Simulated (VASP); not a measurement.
Write the native input for VASP 6.6.1 that does the following.

| Quantity | Value |
| --- | --- |
| Task | single point |
| Functional | PBE |
| Potentials or basis | VASP PAW PBE potentials, release 64 (Si) |
| Cutoff | 500 eV |
| k mesh | 10 × 10 × 5 |
| Occupations | fermi-dirac, width 0.02 eV |
| Spin | no spin polarisation |
| Dipole correction | no |
| Further INCAR settings | ALGO = Normal; EDIFF = 1e-06; NBANDS = 16 |

The structure of Si lies in POSCAR:

```
Si
1.0
    3.8313174605      0.0000000000      0.0000000000
   -1.9156587303      3.3180182508      0.0000000000
    0.0000000000      0.0000000000      6.3326220002
Si
4
Direct
    0.6666666667      0.3333333333      0.9527817473
    0.3333333333      0.6666666667      0.4369905000
    0.6666666667      0.3333333333      0.5630095000
    0.3333333333      0.6666666667      0.0630095000
```

The input as run:

INCAR

```
PREC = Accurate
ENCUT = 500
EDIFF = 1E-6
ISMEAR = -1
SIGMA = 0.02
LREAL = False
LASPH = True
NELM = 120
ALGO = Normal
ISIF = 2
LWAVE = False
LCHARG = True
GGA = PE
LELF = True
LVHAR = True
NBANDS = 16
GGA_COMPAT = False
```

KPOINTS

```
regular mesh
0
Gamma
  10 10 5
```

Potentials or basis: VASP PAW PBE potentials, release 64 (Si).

Run with:

```sh
$ cat potpaw_PBE.64/Si/POTCAR > POTCAR
$ mpirun -np 1 vasp_std > vasp.out
```

It gave:

```json
{"Pressure": "1.6 GPa", "Largest force": "1.263 eV/Å", "Band gap on the k mesh": "0.42 eV (least direct gap 1.03 eV)"}
```

Caveat: forces of over 1 eV/Å act on the atoms, so gaps and moduli don't describe the material at rest.

Run time: 51 s on 1 thread of AMD EPYC 7R13, on a shared host, peak memory 0.2 GiB.
